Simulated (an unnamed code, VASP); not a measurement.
**WS2 in VASP and in the unnamed code**

```
CELL_PARAMETERS angstrom
3.18165 0.00000 0.00000
-1.59082 2.75539 0.00000
0.00000 0.00000 44.36884
ATOMIC_POSITIONS crystal
S 0.33333 0.66667 0.39104
S 0.33333 0.66667 0.46132
S 0.00000 0.00000 0.53869
S 0.00000 0.00000 0.60897
W 0.66667 0.33333 0.42618
W 0.33333 0.66667 0.57383
```

Alike in both runs: functional r2SCAN; k mesh 12 × 12 × 1; occupations gaussian, width 0.02 eV; no spin polarisation.

The unnamed code relaxed the structure, and its values are those at the end. VASP's run is a single point on that final structure, the one shown.

|  | VASP | unnamed code |
| --- | --- | --- |
| version | VASP 6.6.1 | unnamed code |
| potentials or method | VASP PAW PBE potentials, release 64 (S, W_sv) | scalar-relativistic, plane waves, PAW |
| plane-wave cutoff (eV) | 440 | 500 |
| valence electrons in the cell | 52 | 52 |

|  | VASP | unnamed code | unnamed code less VASP |
| --- | --- | --- | --- |
| gap on the k mesh at the Fermi level (eV) | 1.59 | 1.57 | -0.018 |
| least direct gap on the mesh (eV) | 1.90 | 1.89 | -0.004 |
| rms of the force components (eV/Å) | 0.010 | 0.001 | -0.0088 |

VASP's potentials were made for PBE, not for r2SCAN. The unnamed code's warnings: xc potential rough in thin density.

Spin-orbit coupling is off throughout.

How long it took:

- unnamed code: 206 s of wall time on 2 threads of an Intel Xeon Platinum 8259CL (Skylake/Cascade Lake), started by `dft run input.yaml --threads 2 --pin off --max-ram 5120MiB --backend cpu --events-out ev --progress --plain --runs-dir out`.

Each run was timed once on a shared host, so it is rough. The unnamed code's time covers its whole relaxation, of 6 steps. The unnamed code was a development build. These times show the scale of the cost.
